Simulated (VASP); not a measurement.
# MoS2 in VASP: single point with LDA

Aim: the single point of MoS2 with LDA.

Everything below comes from runs of VASP 6.6.1. Logs are shortened: lines on timing, memory, paths and dates and some standing lists are left out, and cuts for length are marked.

### 1 The cell of the first run

The cell holds a slab with vacuum, 3 atoms: a = 3.123 Å, b = 3.123 Å, c = 24.260 Å, α = 90.00°, β = 90.00°, γ = 120.00°.

### 2 Single point, LDA

File INCAR:

```
ALGO     = Normal         # electronic algorithm
DIPOL    = 0.5 0.5 0.373
EDIFF    = 1E-6           # SCF threshold, eV
ENCUT    = 400            # plane-wave cutoff, eV
GGA      = CA             # functional
GGA_COMPAT= F            
IDIPOL   = 3            
ISIF     = 2              # what is computed and relaxed
ISMEAR   = 0              # smearing method
LASPH    = T              # aspherical terms in the spheres
LCHARG   = T              # write CHGCAR
LDIPOL   = T            
LELF     = T              # ELF
LREAL    = F              # projectors in reciprocal space
LVACPOTAV= T            
LVHAR    = T            
LWAVE    = F              # write WAVECAR
NBANDS   = 20             # bands
NELM     = 120            # most SCF steps
NELMDL   = -8           
PREC     = Accurate       # precision mode
SIGMA    = 0.04           # smearing width, eV
```

File KPOINTS:

```
k-points
0
Gamma
  12 12 1
```

File POSCAR:

```
MoS2
1.0
    3.1229406703      0.0000000000      0.0000000000
   -1.5614703352      2.7045459550      0.0000000000
    0.0000000000      0.0000000000     24.2600000000
S Mo
2 1
Direct
    0.6666666667      0.3333333333      0.3090982855
    0.6666666667      0.3333333333      0.4370565277
    0.3333333333      0.6666666667      0.3730775807
```

Potentials or basis: VASP PAW LDA potentials, release 64 (S, Mo_sv).

Started as:

```console
$ cat potpaw_LDA.64/S/POTCAR potpaw_LDA.64/Mo_sv/POTCAR > POTCAR
$ mpirun -np 1 vasp_std > vasp.out
```

OUTCAR:

```text
EDIFF = 1E-6
   ENCUT = 400
   GGA = CA
   ISIF = 2
   ISMEAR = 0
   LASPH = T
   LREAL = F
   NELM = 120
   NELMDL = -8
   PREC = Accurate

 ion  position               nearest neighbor table
   1  0.667  0.333  0.309-   3 2.38   3 2.38   3 2.38
   2  0.667  0.333  0.437-   3 2.38   3 2.38   3 2.38
   3  0.333  0.667  0.373-   2 2.38   2 2.38   2 2.38   1 2.38   1 2.38   1 2.38

  LATTYP: Found a hexagonal cell.
 ALAT       =     3.1229406703
 C/A-ratio  =     7.7683192097

  Lattice vectors:

 A1 = (   3.1229406703,   0.0000000000,   0.0000000000)
 A2 = (  -1.5614703352,   2.7045459550,   0.0000000000)
 A3 = (   0.0000000000,   0.0000000000,  24.2600000000)

Analysis of symmetry for initial positions (statically):
=====================================================================
 Subroutine PRICEL returns:
 Original cell was already a primitive cell.

 Routine SETGRP: Setting up the symmetry group for a
 hexagonal supercell.

 Subroutine GETGRP returns: Found 12 space group operations
 (whereof  6 operations were pure point group operations)
 out of a pool of 24 trial point group operations.

The static configuration has the point symmetry C_3v.
 The point group associated with its full space group is D_3h.

Analysis of symmetry for dynamics (positions and initial velocities):
=====================================================================
 Subroutine PRICEL returns:
 Original cell was already a primitive cell.

 Routine SETGRP: Setting up the symmetry group for a
 hexagonal supercell.

 Subroutine GETGRP returns: Found 12 space group operations
 (whereof  6 operations were pure point group operations)
 out of a pool of 24 trial point group operations.

The dynamic configuration has the point symmetry C_3v.
 The point group associated with its full space group is D_3h.

 Subroutine INISYM returns: Found 12 space group operations
 (whereof  6 operations are pure point group operations),
 and found     1 'primitive' translations

----------------------------------------------------------------------------------------

                                     Primitive cell

  volume of cell :     204.9033

  direct lattice vectors                    reciprocal lattice vectors
[... 82 lines left out ...]
   NELM   =    120;   NELMIN=  2; NELMDL= -8     # of ELM steps
   EDIFF  = 0.1E-05   stopping-criterion for ELM
   LREAL  =      F    real-space projection
   EDIFFG = 0.1E-04   stopping-criterion for IOM
   NSW    =      0    number of steps for IOM
   IBRION =     -1    ionic relax: 0-MD 1-quasi-New 2-CG
   NFREE  =      0    steps in history (QN), initial steepest desc. (CG)
   ISIF   =      2    stress and relaxation
   ISYM   =      2    0-nonsym 1-usesym 2-fastsym
   POTIM  = 0.5000    time-step for ionic-motion
   TEBEG  =    0.0;   TEEND  =   0.0 temperature during run
   PSTRESS=    0.0 pullay stress
   NELECT =      26.0000    total number of electrons
   NUPDOWN=      -1.0000    fix difference up-down
   EMIN   =  10.00;   EMAX   =-10.00  energy-range for DOS
   EFERMI =   0.00;   METHOD = LEGACY
   ISMEAR =     0;   SIGMA  =   0.04  broadening in eV -4-tet -1-fermi 0-gaus
   EFERMI_NEDOS =   21; number of points for ismear=-14 and -15
   IALGO  =     38    algorithm
   IMIX   =      4    mixing-type and parameters
     AMIX     =   0.40;   BMIX     =  1.00
     AMIX_MAG =   1.60;   BMIX_MAG =  1.00
  volume/ion in A,a.u.               =      68.30       460.92
  Fermi-wavevector in a.u.,A,eV,Ry     =   0.822652  1.554587  9.207835  0.676757
  Thomas-Fermi vector in A             =   1.934025
   LORBIT       =      0    0 simple, 1 ext, 2 COOP (PROOUT), +10 PAW based schemes
   GGA     = CA    functional components
   LHFCALC =     F    Hartree Fock is set to
   AEXX    =    0.0000 exact exchange contribution
   IVDW    =     0    specifies the selected vdW correction
   LEPSILON=     F    determine dielectric tensor
   LRPA    =     F    only Hartree local field effects (RPA)
 non-spin polarized calculation
 Gauss-broadening in eV      SIGMA  =   0.04
  energy-cutoff  :      400.00
  volume of cell :      204.90
 maximum number of plane-waves:      3755
   NGX = 11   NGY = 11   NGZ = 79

 dipolmoment           0.000000      0.000000     -0.000065 electrons x Angstroem

 number of electron      26.0000004 magnetization

 dipolmoment           0.000000      0.000000      0.000058 electrons x Angstroem

 Free energy of the ion-electron system (eV)
  ---------------------------------------------------
  ext. energy  EPLUGINS =         0.00000000
  ---------------------------------------------------
  free energy    TOTEN  =       -24.36516553 eV

  energy without entropy =      -24.36516553  energy(sigma->0) =      -24.36516553

 E-fermi :  -2.4841     XC(G=0):  -3.2786

 val. band max:       -2.8099672137   @ k =   0.3333   0.3333   0.0000
 cond. band min:      -0.9520890277   @ k =   0.3333   0.3333   0.0000
 fundamental gap:      1.8578781860
 Fermi energy:        -2.4841382019

 k-point     1 :       0.0000    0.0000    0.0000
  band No.  band energies     occupation
      1     -63.2133      2.00000
      2     -37.6104      2.00000
      3     -37.3173      2.00000
      4     -37.3173      2.00000
      5     -17.0395      2.00000
      6     -15.6427      2.00000
[... 426 lines left out ...]
     19       4.8070      0.00000
     20       6.7848      0.00000

------------------------ aborting loop because EDIFF is reached ----------------------------------------

  FORCE on cell =-STRESS in cart. coord.  units (eV):
  Direction    XX          YY          ZZ          XY          YZ          ZX
  --------------------------------------------------------------------------------------
  -------------------------------------------------------------------------------------
  Total       -0.1189871     -0.1189871     -0.0651230      0.0000000      0.0000000     -0.0000000
  in kB       -0.9303823     -0.9303823     -0.5092094      0.0000000      0.0000000     -0.0000000
  external PRESSURE =      -0.7899913 kB  Pullay stress =       0.0000000 kB

 VOLUME and BASIS-vectors are now :
 -----------------------------------------------------------------------------
  energy-cutoff  :      400.00
  volume of cell :      204.90
      direct lattice vectors                 reciprocal lattice vectors
     3.122940670  0.000000000  0.000000000     0.320211014  0.184873915  0.000000000
    -1.561470335  2.704545955  0.000000000     0.000000000  0.369747831  0.000000000
     0.000000000  0.000000000 24.260000000     0.000000000  0.000000000  0.041220115

 POSITION                                       TOTAL-FORCE (eV/Angst)
 -----------------------------------------------------------------------------------
      1.56147      0.90152      7.49872        -0.000000     -0.000000     -0.009546
      1.56147      0.90152     10.60299         0.000000     -0.000000      0.009546
     -0.00000      1.80303      9.05086         0.000000      0.000000     -0.000000
 -----------------------------------------------------------------------------------
    total drift:                                0.000001     -0.000000      0.008622

  FREE ENERGIE OF THE ION-ELECTRON SYSTEM (eV)
  ---------------------------------------------------
  free  energy   TOTEN  =       -24.3651655322 eV

  energy  without entropy=      -24.3651655322  energy(sigma->0) =      -24.36516553

 vacuum level on the upper side and lower side of the slab         3.349         3.348
```

stdout:

```text
POSCAR found type information on POSCAR S Mo
 POSCAR found :  2 types and       3 ions
 scaLAPACK will be used
 LDA part: xc-table for (Slater(with rela. corr.)+CA(PZ))
 , standard interpolation
 POSCAR, INCAR and KPOINTS ok, starting setup
 FFT: planning ... GRIDC
 FFT: planning ... GRID_SOFT
 FFT: planning ... GRID
 WAVECAR not read
 entering main loop
 -----------------------------------------------------------------------------
|                                                                             |
|           W    W    AA    RRRRR   N    N  II  N    N   GGGG   !!!           |
|           W    W   A  A   R    R  NN   N  II  NN   N  G    G  !!!           |
|           W    W  A    A  R    R  N N  N  II  N N  N  G       !!!           |
|           W WW W  AAAAAA  RRRRR   N  N N  II  N  N N  G  GGG   !            |
|           WW  WW  A    A  R   R   N   NN  II  N   NN  G    G                |
|           W    W  A    A  R    R  N    N  II  N    N   GGGG   !!!           |
|                                                                             |
|     Did not find any points to average over, which means that no vacuum     |
|     field-free region was found. Please increase the size of  your cell     |
|     in the dimension of the dipole correction to obtain accurate            |
|     workfunction values.                                                    |
|                                                                             |
 -----------------------------------------------------------------------------
```

Wall time 2.1 min (1 thread of Intel Xeon 8259CL, shared host); peak memory 0.22 GiB.

Results:

* Free energy: -24.3652 eV
* Largest force: 0.010 eV/Å
* Band gap on the k mesh: 1.86 eV

Forces on the atoms (eV/Å):
```
S    0.000  0.000 -0.010
S    0.000  0.000  0.010
Mo   0.000  0.000  0.000
```
